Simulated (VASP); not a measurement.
Crystal: PdC3.

```
Pd C
1.0
    -2.30566    2.30566    2.30566
     2.30566   -2.30566    2.30566
     2.30566    2.30566   -2.30566
Pd C
1 3
Direct
  0.00000 0.00000 0.00000
  0.00000 0.50000 0.50000
  0.50000 0.00000 0.50000
  0.50000 0.50000 0.00000
```

The cell was generated, and may not be a known phase.

| Item | Value |
| --- | --- |
| Program | VASP 6.6.1 |
| Task | relaxation of cell and atoms |
| Functional | PBE |
| Potentials or basis | VASP PAW PBE potentials, release 64 (Pd, C) |
| Cutoff | 600 eV |
| k mesh | 6 × 6 × 6 |
| Occupations | gaussian, width 0.1 eV |
| Spin | no spin polarisation |

At the start: pressure -34.9 GPa; volume 12.26 Å³/atom.

**Question.** Where does the relaxation end?

**Answer.** Over 3 steps the energy falls by 520.8 meV/atom and the volume is 8.83 Å³/atom (-28.0 %); space group Im-3m (No. 229, to 0.1 Å) before and after.

Step by step:
```
step  energy change (eV)  largest force (eV/Å)  pressure (GPa)  volume (Å³)
   1              0.0000                0.0000          -34.86        49.03
   2             -1.8821                0.0000           24.51        32.43
   3             -2.0831                0.0000           -0.28        35.32
```

Final structure:
```
Pd C
1.0
    -2.06697    2.06697    2.06697
     2.06697   -2.06697    2.06697
     2.06697    2.06697   -2.06697
Pd C
1 3
Direct
  0.00000 0.00000 0.00000
  0.00000 0.50000 0.50000
  0.50000 0.00000 0.50000
  0.50000 0.50000 0.00000
```

Caveat: the volume moved by over 15 % at a fixed basis, so the end points are rough.

The PBE cell relaxation behind this (4 atoms in its input) took 44 s of wall time on one MPI rank of Intel Xeon (Emerald Rapids). Command: `mpirun -np 1 vasp_std > vasp.out`. The host was shared with other jobs, which can slow a run.
